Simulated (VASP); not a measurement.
A run of VASP 6.6.1:

File INCAR:

```
  ALGO = Normal
  EDIFF = 1E-6
  ENCUT = 400
  GGA = PE
  GGA_COMPAT = F
  ISIF = 2
  ISMEAR = -1
  LASPH = T
  LCHARG = F
  LREAL = F
  LWAVE = F
  NBANDS = 26
  NELM = 120
  PREC = Accurate
  SIGMA = 0.08
```

The input KPOINTS:

```
k-points
0
Gamma
  3 5 5
```

POSCAR

```
CdTe
1.0
    0.0000000000      6.5642271124      6.5642271124
    3.2821135562      0.0000000000      3.2821135562
    3.2821135562      3.2821135562      0.0000000000
Cd Te
2 2
Direct
    0.0025581839     -0.0232101963      0.0135277160
    0.5192126874     -0.0017354671     -0.0068565574
    0.3615708993      0.7506774089      0.7804286647
    0.8692492509      0.7712991817      0.7136942278
```

Potentials or basis: VASP PAW PBE potentials, release 64 (Cd, Te).

The run is started by

```sh
$ cat potpaw_PBE.64/Cd/POTCAR potpaw_PBE.64/Te/POTCAR > POTCAR
$ mpirun -np 1 vasp_std > vasp.out
```

Hardware: 1 thread of Intel(R) Xeon(R) Platinum 8488C (Sapphire Rapids), with other jobs on the host.

Question: How long does it take, and how much memory?

Answer: It took 79 s on 1 thread of Intel(R) Xeon(R) Platinum 8488C (Sapphire Rapids), with other jobs on the host, peak memory 0.28 GiB. Counts: scf iterations 15, k points 38.
